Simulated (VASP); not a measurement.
Input of a VASP 6.6.1 run:

The input INCAR:

```
SYSTEM = LaPPt3
PREC = Accurate ; ENCUT = 600
EDIFF = 1E-6 ; ISMEAR = 0
SIGMA = 0.1 ; LREAL = .FALSE.
LASPH = .TRUE. ; NELM = 100
ALGO = Normal ; ISIF = 3
LWAVE = .FALSE. ; LCHARG = .FALSE.
GGA = PE ; IBRION = 2
NSW = 100 ; EDIFFG = -0.05
```

File KPOINTS:

```
Automatic mesh
0
G
  4 4 4
  0 0 0
```

The input POSCAR:

```
LaPPt3
1.0
    5.7597000000      0.0000000000      0.0000000000
    0.0000000000      5.7597000000      0.0000000000
    0.0000000000      0.0000000000      5.4736000000
La P Pt
2 2 6
Direct
    0.0000000000      0.0000000000      0.0000000000
    0.5000000000      0.5000000000      0.0000000000
    0.0000000000      0.5000000000      0.7211000000
    0.5000000000      0.0000000000      0.2789000000
    0.0000000000      0.5000000000      0.1451000000
    0.5000000000      0.0000000000      0.8549000000
    0.2500000000      0.2500000000      0.5000000000
    0.2500000000      0.7500000000      0.5000000000
    0.7500000000      0.7500000000      0.5000000000
    0.7500000000      0.2500000000      0.5000000000
```

Potentials or basis: VASP PAW PBE potentials, release 64 (La, P, Pt).

Run with:

```sh
$ cat potpaw_PBE.64/La/POTCAR potpaw_PBE.64/P/POTCAR potpaw_PBE.64/Pt/POTCAR > POTCAR
$ mpirun -np 1 vasp_std > vasp.out
```

(1) Estimate the space group after relaxing (to 0.1 Å).

(2) Estimate the band gap on the k mesh.

(3) What does it give for the relaxed cell?

## Answers

(1) P4/nmm (No. 129).

(2) zero (bands 46 and 47 overlap by 0.78 eV).

(3) a = 5.811 Å, b = 5.811 Å, c = 5.545 Å, α = 90.00°, β = 90.00°, γ = 90.00°.

Caveat: spin-orbit coupling is left out, which moves the levels of the heavy elements.

Timing: the PBE cell relaxation behind this (10 atoms in its input) took 46 min (wall time) on one MPI rank of Intel Xeon 8259CL. The host was shared, so the time is rough.
